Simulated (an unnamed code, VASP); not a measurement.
**GaP in VASP and in the unnamed code**

The input INCAR:

```
SYSTEM = GaP
PREC = Accurate ; ENCUT = 500
EDIFF = 1E-6 ; ISMEAR = 0
SIGMA = 0.02 ; LREAL = .False.
LASPH = .True. ; NELM = 120
ALGO = Normal ; ISIF = 2
LWAVE = .False. ; LCHARG = .True.
GGA = CA ; LELF = .True.
LVHAR = .True. ; NBANDS = 16
GGA_COMPAT = .False.
```

The input KPOINTS:

```
regular mesh
0
Gamma
  8 8 8
  0 0 0
```

File POSCAR:

```
GaP
1.0
    0.0000000000      2.6406795203      2.6406795203
    2.6406795203      0.0000000000      2.6406795203
    2.6406795203      2.6406795203      0.0000000000
Ga P
1 1
Direct
    0.0000000000      0.0000000000      0.0000000000
    0.7500000000      0.7500000000      0.7500000000
```

Input for the unnamed code:

```yaml
crystal:
  lattice:
    - [0.0, 2.6406795203, 2.6406795203]
    - [2.6406795203, 0.0, 2.6406795203]
    - [2.6406795203, 2.6406795203, 0.0]
  atoms:
    - { symbol: Ga, position: [0.0, 0.0, 0.0] }
    - { symbol: P, position: [0.75, 0.75, 0.75] }
basis:
  ecutwfc: 420
kpoints:
  mp_grid: { grid: [8, 8, 8] }
hamiltonian:
  xc: lda
  pseudopotentials: { kind: paw, paw: { folder: soft_1 } }
scf:
  occupations: { method: gaussian, width: 0.02 }
output:
  forces: true
  stress: true
  eigenvalues: true
```

Alike in both runs: task single point; functional LDA; k mesh 8 × 8 × 8; occupations gaussian, width 0.02 eV; no spin polarisation.

|  | VASP | unnamed code |
| --- | --- | --- |
| version | VASP 6.6.1 | unnamed code |
| potentials or method | VASP PAW LDA potentials, release 64 (Ga_d, P), cutoff 500 eV | scalar-relativistic, plane waves, PAW |
| valence electrons in the cell | 18 | 18 |

|  | VASP | unnamed code | unnamed code less VASP |
| --- | --- | --- | --- |
| gap on the k mesh at the Fermi level (eV) | 1.29 | 1.29 | +0.001 |
| least direct gap on the mesh (eV) | 2.43 | 2.40 | -0.030 |
| pressure (GPa) | 6.5 | 6.4 | -0.07 |

LDA's correlation is that of Perdew and Zunger in VASP and of Perdew and Wang (1992) in the unnamed code.

How long it took:

|  | VASP | unnamed code |
| --- | --- | --- |
| wall time | not given | 0.7 s |
| run on | 1 core | 4 threads |
| processor | Intel Xeon 8259CL | Intel Xeon Platinum 8488C (Sapphire Rapids) |
| launch command | `mpirun -np 1 vasp_std > vasp.out` | `dft run input.yaml --threads 4 --pin off --max-ram 10240MiB --backend cpu --events-out ev --progress --plain --runs-dir out` |

Each run was timed once on a shared host, so it is rough. A run may also have computed things that aren't shown. The unnamed code was a development build. These times show the scale of the cost.
